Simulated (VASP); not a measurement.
Here is a VASP 6.6.1 calculation.

INCAR

```
ALGO = Normal ; EDIFF = 1E-7
EDIFFG = -0.002 ; EFERMI = MIDGAP
ENCUT = 800 ; GGA = PE
GGA_COMPAT = False ; IBRION = 2
ISIF = 0 ; ISMEAR = 0
LASPH = True ; LCHARG = False
LREAL = False ; LWAVE = False
NELM = 120 ; NELMDL = -8
NELMIN = 4 ; NSW = 120
PREC = Accurate ; SIGMA = 0.03
```

File KPOINTS:

```
k-points
0
Gamma
  1 1 1
```

POSCAR

```
F
1.0
   11.0000000000      0.0000000000      0.0000000000
    0.0000000000     10.0000000000      0.0000000000
    0.0000000000      0.0000000000     10.0000000000
F
2
Direct
    0.4493900000      0.5266390000      0.4710740000
    0.5552340000      0.4772900000      0.5328730000
```

Potentials or basis: VASP PAW PBE potentials, release 64 (F).

Launch:

```bash
$ cat potpaw_PBE.64/F/POTCAR > POTCAR
$ mpirun -np 1 vasp_gam > vasp.out
```

**Question.** Estimate the energy gained by relaxing.

**Answer.** 2.2 meV/atom.

**Question.** What does it give for the gap between the frontier levels?

**Answer.** 3.42 eV.

Final structure:
```
F
1.0
    11.00000    0.00000    0.00000
     0.00000   10.00000    0.00000
     0.00000    0.00000   10.00000
F
2
Direct
  0.44881 0.52691 0.47073
  0.55582 0.47702 0.53321
```

Caveat: the cell differs from its parent crystal (atoms moved at random).

The PBE relaxation behind this (2 atoms in its input) needed 6.7 min of wall time on one MPI rank of Intel Xeon Platinum 8259CL (Skylake/Cascade Lake). The host was shared, so the time is rough.
